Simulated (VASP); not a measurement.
# ZrS2 (l.b) in VASP: single point with LDA

Aim: the single point of ZrS2 (l.b) with LDA.

All numbers are computed with VASP 6.6.1; they aren't measurements. Logs are shortened: lines on timing, memory, paths and dates and some standing lists are left out, and cuts for length are marked.

## Step 1: The cell of the first run

The cell holds a slab with vacuum, 9 atoms: a = 6.249 Å, b = 6.249 Å, c = 24.040 Å, α = 90.00°, β = 90.00°, γ = 120.00°.

## Step 2: Single point, LDA

The input, INCAR:

```
PREC = Accurate ; ENCUT = 520
EDIFF = 1E-6 ; ISMEAR = 0
SIGMA = 0.04 ; LREAL = False
LASPH = True ; NELM = 100
ALGO = Normal ; ISIF = 2
LWAVE = False ; LCHARG = True
LDIPOL = True ; IDIPOL = 3
DIPOL = 0.5 0.5 0.631 ; GGA = CA
LELF = True ; LVHAR = True
LVACPOTAV = True ; NBANDS = 46
```

The input, KPOINTS:

```
regular mesh
0
Gamma
  6 6 1
```

The input, POSCAR:

```
ZrS2
1.0
    6.2489552681      0.0000000000      0.0000000000
   -3.1244776341      5.4117540093      0.0000000000
    0.0000000000      0.0000000000     24.0400000000
S Zr
6 3
Direct
    0.6666670000      0.6666670000      0.5712546044
    0.3340899282      0.9980334252      0.5712464861
    1.0027448107      0.3341273005      0.5712460727
    0.3348541374      0.3319687472      0.6911863777
    0.9998084360      0.6659089867      0.6911855376
    0.6687983509      1.0009667338      0.6911870424
    0.3344920765      0.6662827645      0.6320508348
    0.0011544955     -0.0003800973      0.6311286359
    0.6678165834      0.3329406599      0.6306653555
```

Potentials or basis: VASP PAW LDA potentials, release 64 (S, Zr_sv).

Started as:

```console
cat potpaw_LDA.64/S/POTCAR potpaw_LDA.64/Zr_sv/POTCAR > POTCAR
mpirun -np 1 vasp_std > vasp.out
```

OUTCAR:

```text
PREC = Accurate
   ENCUT = 520
   EDIFF = 1E-6
   ISMEAR = 0
   LREAL = False
   LASPH = True
   NELM = 100
   ISIF = 2
   GGA = CA

 ion  position               nearest neighbor table
   1  0.667  0.667  0.571-   9 2.53   8 2.53   7 2.54
   2  0.334  0.998  0.571-   9 2.53   8 2.53   7 2.54
   3  0.003  0.334  0.571-   9 2.53   8 2.53   7 2.54
   4  0.335  0.332  0.691-   7 2.53   8 2.53   9 2.54
   5  1.000  0.666  0.691-   7 2.53   8 2.53   9 2.54
   6  0.669  0.001  0.691-   7 2.53   8 2.53   9 2.54
   7  0.334  0.666  0.632-   5 2.53   4 2.53   6 2.53   2 2.54   3 2.54   1 2.54   8 3.61   8 3.61
                             9 3.61   8 3.61   9 3.61   9 3.61
   8  0.001  1.000  0.631-   4 2.53   6 2.53   5 2.53   1 2.53   3 2.53   2 2.53   9 3.61   9 3.61
                             7 3.61   7 3.61   9 3.61   7 3.61
   9  0.668  0.333  0.631-   1 2.53   2 2.53   3 2.53   6 2.54   4 2.54   5 2.54   8 3.61   8 3.61
                             8 3.61   7 3.61   7 3.61   7 3.61

  LATTYP: Found a hexagonal cell.
 ALAT       =     6.2489552681
 C/A-ratio  =     3.8470430606

  Lattice vectors:

 A1 = (   6.2489552681,   0.0000000000,   0.0000000000)
 A2 = (  -3.1244776341,   5.4117540093,   0.0000000000)
 A3 = (   0.0000000000,   0.0000000000,  24.0400000000)

Analysis of symmetry for initial positions (statically):
=====================================================================
 Subroutine PRICEL returns:
 Original cell was already a primitive cell.

 Routine SETGRP: Setting up the symmetry group for a
 hexagonal supercell.

 Subroutine GETGRP returns: Found  1 space group operations
 (whereof  1 operations were pure point group operations)
 out of a pool of 24 trial point group operations.

The static configuration has the point symmetry C_1 .

Analysis of symmetry for dynamics (positions and initial velocities):
=====================================================================
 Subroutine PRICEL returns:
 Original cell was already a primitive cell.

 Routine SETGRP: Setting up the symmetry group for a
 hexagonal supercell.

 Subroutine GETGRP returns: Found  1 space group operations
 (whereof  1 operations were pure point group operations)
 out of a pool of 24 trial point group operations.

The dynamic configuration has the point symmetry C_1 .

 Subroutine INISYM returns: Found  1 space group operations
 (whereof  1 operations are pure point group operations),
 and found     1 'primitive' translations

[... 117 lines left out ...]
   EFERMI =   0.00;   METHOD = LEGACY
   ISMEAR =     0;   SIGMA  =   0.04  broadening in eV -4-tet -1-fermi 0-gaus
   EFERMI_NEDOS =   21; number of points for ismear=-14 and -15
   IALGO  =     38    algorithm
   IMIX   =      4    mixing-type and parameters
     AMIX     =   0.40;   BMIX     =  1.00
     AMIX_MAG =   1.60;   BMIX_MAG =  1.00
  volume/ion in A,a.u.               =      90.33       609.58
  Fermi-wavevector in a.u.,A,eV,Ry     =   0.729725  1.378980  7.245076  0.532498
  Thomas-Fermi vector in A             =   1.821518
   LORBIT       =      0    0 simple, 1 ext, 2 COOP (PROOUT), +10 PAW based schemes
   GGA     = CA    functional components
   LHFCALC =     F    Hartree Fock is set to
   AEXX    =    0.0000 exact exchange contribution
   IVDW    =     0    specifies the selected vdW correction
   LEPSILON=     F    determine dielectric tensor
   LRPA    =     F    only Hartree local field effects (RPA)
 non-spin polarized calculation
 Gauss-broadening in eV      SIGMA  =   0.04
  energy-cutoff  :      520.00
  volume of cell :      812.98
 maximum number of plane-waves:     21959
 NGX is ok and might be reduce to    48
   NGX = 23   NGY = 23   NGZ = 89

 number of electron      71.9999995 magnetization

 dipolmoment           0.000000      0.000000     -0.001835 electrons x Angstroem

 Free energy of the ion-electron system (eV)
  ---------------------------------------------------
  ext. energy  EPLUGINS =         0.00000000
  ---------------------------------------------------
  free energy    TOTEN  =       -69.74901271 eV

  energy without entropy =      -69.74901271  energy(sigma->0) =      -69.74901271

 E-fermi :  -3.5198     XC(G=0):  -2.8443

 val. band max:       -3.7619381638   @ k =   0.0000   0.0000   0.0000
 cond. band min:      -2.8010989129   @ k =   0.5000  -0.0000   0.0000
 fundamental gap:      0.9608392508
 Fermi energy:        -3.5197784012

 k-point     1 :       0.0000    0.0000    0.0000
  band No.  band energies     occupation
      1     -52.2377      2.00000
      2     -52.2105      2.00000
      3     -52.2078      2.00000
      4     -30.5421      2.00000
      5     -30.5421      2.00000
      6     -30.5401      2.00000
[... 969 lines left out ...]
     45      -0.2907      0.00000
     46       1.5162      0.00000

------------------------ aborting loop because EDIFF is reached ----------------------------------------

 vacuum level on the upper side and lower side of the slab       (xc-potential included)        -0.114        -0.104

  FORCE on cell =-STRESS in cart. coord.  units (eV):
  Direction    XX          YY          ZZ          XY          YZ          ZX
  --------------------------------------------------------------------------------------
  -------------------------------------------------------------------------------------
  Total       -0.1624681     -0.1599625     -0.0941475     -0.0003512     -0.0009780      0.0032543
  in kB       -0.3201834     -0.3152455     -0.1855409     -0.0006921     -0.0019274      0.0064133
  external PRESSURE =      -0.2736566 kB  Pullay stress =       0.0000000 kB

 VOLUME and BASIS-vectors are now :
 -----------------------------------------------------------------------------
  energy-cutoff  :      520.00
  volume of cell :      812.98
      direct lattice vectors                 reciprocal lattice vectors
     6.248955268  0.000000000  0.000000000     0.160026750  0.092391487  0.000000000
    -3.124477634  5.411754009  0.000000000     0.000000000  0.184782974  0.000000000
     0.000000000  0.000000000 24.040000000     0.000000000  0.000000000  0.041597338

 POSITION                                       TOTAL-FORCE (eV/Angst)
 -----------------------------------------------------------------------------------
      2.08299      3.60784     13.73296         0.016154      0.000350      0.014041
     -1.03062      5.40111     13.73277        -0.008512      0.015030      0.015669
     -1.02682      1.80821     13.73276        -0.009079     -0.014941      0.015770
      1.05526      1.79653     16.61612         0.001262      0.002489      0.010390
      4.16714      3.60374     16.61610         0.002000     -0.002066      0.010359
      4.17627      0.00523     16.61614        -0.002261     -0.000718      0.010277
      0.00844      3.60576     15.19450        -0.000471     -0.000075     -0.033550
     -3.11608      5.40970     15.17233         0.000421     -0.000060     -0.029000
      3.13289      1.80179     15.16120         0.000485     -0.000008     -0.013956
 -----------------------------------------------------------------------------------
    total drift:                                0.000661     -0.000164      0.000197

  FREE ENERGIE OF THE ION-ELECTRON SYSTEM (eV)
  ---------------------------------------------------
  free  energy   TOTEN  =       -69.7490127095 eV

  energy  without entropy=      -69.7490127095  energy(sigma->0) =      -69.74901271

 vacuum level on the upper side and lower side of the slab         2.729         2.739
```

OSZICAR:

```text
N       E                     dE             d eps       ncg     rms          rms(c)
DAV:   1     0.715530359310E+03    0.71553E+03   -0.28814E+04  2184   0.118E+03
DAV:   2     0.245336716998E+02   -0.69100E+03   -0.67992E+03  2678   0.291E+02
DAV:   3    -0.701162623690E+02   -0.94650E+02   -0.94194E+02  2472   0.102E+02
[... 16 lines left out ...]
DAV:  20    -0.697489909572E+02   -0.29294E-04   -0.95226E-07  1530   0.192E-03    0.153E-03
DAV:  21    -0.697490055475E+02   -0.14590E-04   -0.53352E-07  1458   0.126E-03    0.689E-04
DAV:  22    -0.697490104212E+02   -0.48737E-05   -0.14023E-07  1312   0.737E-04    0.361E-04
DAV:  23    -0.697490119058E+02   -0.14846E-05   -0.63141E-08  1280   0.486E-04    0.171E-04
DAV:  24    -0.697490127095E+02   -0.80366E-06   -0.41350E-08  1274   0.354E-04
   1 F= -.69749013E+02 E0= -.69749013E+02  d E =-.151125E-18
```

stdout:

```text
POSCAR found type information on POSCAR S Zr
 POSCAR found :  2 types and       9 ions
 scaLAPACK will be used
 LDA part: xc-table for (Slater(with rela. corr.)+CA(PZ))
 , standard interpolation
 POSCAR, INCAR and KPOINTS ok, starting setup
 FFT: planning ... GRIDC
 FFT: planning ... GRID_SOFT
 FFT: planning ... GRID
 WAVECAR not read
 entering main loop
```

It took 18 min on 1 thread of Intel Xeon Platinum 8488C (Sapphire Rapids), shared host; peak memory 0.9 GiB.

What came out:

```yaml
Free_energy: -69.7490 eV
Largest_force: 0.034 eV/Å
Band_gap_on_the_k_mesh: 0.96 eV
Ionisation_potential_of_the_upper_face: 6.49 eV
```

Forces on the atoms (eV/Å):
```
S    0.016  0.000  0.014
S   -0.009  0.015  0.016
S   -0.009 -0.015  0.016
S    0.001  0.002  0.010
S    0.002 -0.002  0.010
S   -0.002 -0.001  0.010
Zr   0.000  0.000 -0.034
Zr   0.000  0.000 -0.029
Zr   0.000  0.000 -0.014
```

Levels at points of the mesh, in eV from the valence-band top:
| k point | band 33 | band 34 | band 35 | band 36 | band 37 | band 38 | band 39 | band 40 |
| --- | --- | --- | --- | --- | --- | --- | --- | --- |
| (0.00, 0.00, 0.00) | -1.66 | -1.00 | 0.00 | 0.00 | 1.56 | 1.56 | 2.35 | 2.35 |
| (0.50, 0.00, 0.00) | -1.25 | -0.95 | -0.55 | -0.55 | 0.96 | 1.99 | 1.99 | 2.29 |
| (0.00, 0.50, 0.00) | -1.25 | -0.95 | -0.55 | -0.55 | 0.96 | 1.99 | 1.99 | 2.29 |
| (0.50, 0.50, 0.00) | -1.25 | -0.95 | -0.55 | -0.55 | 0.96 | 1.99 | 1.99 | 2.29 |
